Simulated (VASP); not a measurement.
Set up this calculation in VASP 6.6.1, as the native input.

| Item | Value |
| --- | --- |
| Task | single point |
| Functional | PBE |
| Potentials or basis | VASP PAW PBE potentials, release 64 (Cs_sv, Pb_d, Cl) |
| Cutoff | 500 eV |
| k mesh | 2 × 2 × 2 |
| Occupations | gaussian, width 0.1 eV |
| Spin | no spin polarisation |
| Dipole correction | no |
| Further INCAR settings | ALGO = Normal; EDIFF = 1e-06; NBANDS = 30 |

The structure of CsPbCl3 lies in POSCAR:

```
CsPbCl3
1.0
    5.6798447700      0.0000000000      0.0000000000
    0.0000000000      5.6798447700      0.0000000000
    0.0000000000      0.0000000000      5.6798447700
Cs Pb Cl
1 1 3
Direct
    0.0000000000      0.0000000000      0.0000000000
    0.5000000000      0.5000000000      0.5000000000
    0.0000000000      0.5000000000      0.5000000000
    0.5000000000      0.0000000000      0.5000000000
    0.5000000000      0.5000000000      0.0000000000
```

One way to write it, as run:

INCAR

```
SYSTEM = CsPbCl3
PREC = Accurate
ENCUT = 500
EDIFF = 1E-6
ISMEAR = 0
SIGMA = 0.1
LREAL = .False.
LASPH = .True.
NELM = 120
ALGO = Normal
ISIF = 2
LWAVE = .False.
LCHARG = .False.
GGA = PE
NBANDS = 30
GGA_COMPAT = .False.
```

KPOINTS

```
regular mesh
0
Gamma
  2 2 2
  0 0 0
```

Potentials or basis: VASP PAW PBE potentials, release 64 (Cs_sv, Pb_d, Cl).

Command:

```sh
$ cat potpaw_PBE.64/Cs_sv/POTCAR potpaw_PBE.64/Pb_d/POTCAR potpaw_PBE.64/Cl/POTCAR > POTCAR
$ mpirun -np 1 vasp_std > vasp.out
```

It gave:

```yaml
Pressure: 1.8 GPa
Band_gap_on_the_k_mesh: 2.04 eV
```

Caveat: the k points lie up to 0.55 Å⁻¹ apart; spin-orbit coupling is left out, which moves the levels of the heavy elements.

Run time: 23 s on 1 thread of Intel(R) Xeon(R) Platinum 8375C CPU @ 2.90GHz (Ice Lake) (shared host), peak memory 0.25 GiB.
